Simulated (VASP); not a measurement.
B4PdRu2, 7 atoms in the cell. Symmetry: F-43m, No. 216, cubic system. The conventional cell has a = 6.835 Å, b = 6.835 Å, c = 6.835 Å, α = 90.00°, β = 90.00°, γ = 90.00°. B (site symmetry 3m) has 3 B at 1.71 Å and 1 Ru at 1.91 Å within 2.3 Å. Ru (site symmetry -43m) has 12 B at 2.79 Å and 4 Pd at 2.96 Å and 6 Ru at 3.42 Å within 3.7 Å. Within 2.5 Å of Ru (site symmetry -43m) lie 4 B at 1.91 Å. Pd (site symmetry -43m) has 12 B at 2.94 Å and 8 Ru at 2.96 Å within 3.9 Å. The cell was generated, and may not be a known phase.

* Program: VASP 6.6.1
* Task: single point
* Functional: PBE
* Potentials or basis: VASP PAW PBE potentials, release 64 (B, Ru_pv, Pd)
* Cutoff: 500 eV
* k mesh: 4 × 4 × 4
* Occupations: gaussian, width 0.2 eV
* Spin: no spin polarisation
* Dipole correction: no
* Further INCAR settings: ALGO = Normal; EDIFF = 1e-06; NBANDS = 34

Potentials or basis: VASP PAW PBE potentials, release 64 (B, Ru_pv, Pd).

Command:

```console
$ cat potpaw_PBE.64/B/POTCAR potpaw_PBE.64/Ru_pv/POTCAR potpaw_PBE.64/Pd/POTCAR > POTCAR
$ mpirun -np 1 vasp_std > vasp.out
```

Hardware: 1 thread of Intel Xeon 8481C (shared host).

**Question.** How long does it take, and how much memory?

**Answer.** It took 18 s on 1 thread of Intel Xeon 8481C, on a shared host, peak memory 0.21 GiB. Counts: scf iterations 17, k points 8.
